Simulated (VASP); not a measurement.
Set up this calculation in VASP 6.6.1, as the native input.

- Task: single point
- Functional: revPBE
- Potentials or basis: VASP PAW PBE potentials, release 64 (Sr_sv, Rb_sv)
- Cutoff: 500 eV
- k mesh: 3 × 3 × 3
- Occupations: methfessel-paxton, width 0.1 eV
- Spin: no spin polarisation
- Dipole correction: no
- Further INCAR settings: ALGO = Normal; EDIFF = 1e-06; NBANDS = 26

The structure of Rb3Sr lies in POSCAR:

```
Rb3Sr
1.0
    0.0000000000      5.5469814214      5.5469814214
    5.5469814214      0.0000000000      5.5469814214
    5.5469814214      5.5469814214      0.0000000000
Sr Rb
1 3
Direct
    0.0000000000      0.0000000000      0.0000000000
    0.5000000000      0.5000000000      0.5000000000
    0.2500000000      0.2500000000      0.2500000000
    0.7500000000      0.7500000000      0.7500000000
```

The input as run:

INCAR

```
PREC     = Accurate       # precision mode
ENCUT    = 500            # plane-wave cutoff, eV
EDIFF    = 1E-6           # SCF threshold, eV
ISMEAR   = 1              # smearing method
SIGMA    = 0.1            # smearing width, eV
LREAL    = F              # projectors in reciprocal space
LASPH    = T              # aspherical terms in the spheres
NELM     = 120            # most SCF steps
ALGO     = Normal         # electronic algorithm
ISIF     = 2              # what is computed and relaxed
LWAVE    = F              # write WAVECAR
LCHARG   = T              # write CHGCAR
GGA      = RE             # functional
LELF     = T              # ELF
LVHAR    = T            
NBANDS   = 26             # bands
GGA_COMPAT= F
```

KPOINTS

```
regular mesh
0
Gamma
  3 3 3
```

Potentials or basis: VASP PAW PBE potentials, release 64 (Sr_sv, Rb_sv).

Command:

```bash
$ cat potpaw_PBE.64/Sr_sv/POTCAR potpaw_PBE.64/Rb_sv/POTCAR > POTCAR
$ mpirun -np 1 vasp_std > vasp.out
```

Results of the run:

```json
{"Pressure": "0.0 GPa", "Band gap on the k mesh": "zero (an odd number of electrons rules out a gap without spin polarisation)"}
```

Caveat: the PAW data sets were made with another functional, which shifts forces and pressure a little.

Wall time 69 s on 1 thread of Intel(R) Xeon(R) Processor (Emerald Rapids) (shared host), peak memory 0.47 GiB.
